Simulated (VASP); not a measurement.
Crystal: Co.

```
Co
1.0
    -1.34480    1.34480    1.34480
     1.34480   -1.34480    1.34480
     1.34480    1.34480   -1.34480
Co
1
Direct
  0.00000 0.00000 0.00000
```

This cell differs from its parent crystal: volume scaled by 0.96.

Base run:

- Program: VASP 6.6.1
- Functional: PBEsol
- Potentials or basis: VASP PAW PBE potentials, release 64 (Co)
- Cutoff: 520 eV
- k mesh: 26 × 26 × 26
- Occupations: fermi-dirac, width 0.1 eV
- Spin: no spin polarisation

Its results: pressure 10.8 GPa.

Question: The run is repeated on the same cell with these changes: potentials or basis from VASP PAW PBE potentials, release 64 (Co) to VASP PAW PBE potentials, release 64 (Co_sv); cutoff from 520 eV to 600 eV; further incar settings from ALGO = Normal; EDIFF = 1e-06; NBANDS = 10 to ALGO = Normal; EDIFF = 1e-06; NBANDS = 14; valence electrons from 9 to 17. What comes out?

Answer: Pressure 8.0 GPa.

Caveats: the PAW data sets were made with another functional, which shifts forces and pressure a little; the run has no spin polarisation.

Cost: of two timed runs behind this (PBEsol single point), the shorter needed 46 s of wall time and the longer 66 s, on one MPI rank of AMD EPYC 7R43 (Zen 3) or Intel Xeon Platinum 8488C (Sapphire Rapids). Launch command: `mpirun -np 1 vasp_std > vasp.out`. The hosts were shared with other jobs.
